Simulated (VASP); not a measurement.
Here is a VASP 6.6.1 calculation.

INCAR

```
  ALGO = Normal
  EDIFF = 1E-6
  ENCUT = 520
  GGA = PE
  ISIF = 2
  ISMEAR = 0
  LASPH = T
  LCHARG = F
  LREAL = F
  LWAVE = F
  NBANDS = 15
  NELM = 60
  PREC = Accurate
  SIGMA = 0.15
```

Contents of KPOINTS:

```
k-points
0
Gamma
  24 24 24
```

File POSCAR:

```
TiC
1.0
    0.0000000000      1.9634640793      2.1664615241
    2.3694589689      0.0000000000      2.1664615241
    2.3694589689      1.9634640793      0.0000000000
Ti C
1 1
Direct
    0.0000000000      0.0000000000      0.0000000000
    0.5000000000      0.5000000000      0.5000000000
```

Potentials or basis: VASP PAW PBE potentials, release 64 (Ti_sv, C).

The run is started by

```console
$ cat potpaw_PBE.64/Ti_sv/POTCAR potpaw_PBE.64/C/POTCAR > POTCAR
$ mpirun -np 1 vasp_std > vasp.out
```

What does it give for the pressure?

15.2 GPa.

What does it give for the band gap on the k mesh?

Zero (bands 8 and 9 overlap by 1.96 eV).

Stress tensor (GPa, compression positive):
```
-21.89   0.00   0.00
  0.00  64.59   0.00
  0.00   0.00   3.00
```

Caveat: the cell differs from its parent crystal (strain +0.0937 x Voigt [1, -1, 0, 0, 0, 0]); the stress differs along the axes, from -22 to 65 GPa.

Cost: the PBE single point behind this (2 atoms in its input) took 13 min of wall time on one MPI rank of Intel Xeon 8259CL. The host was shared, so the time is rough.
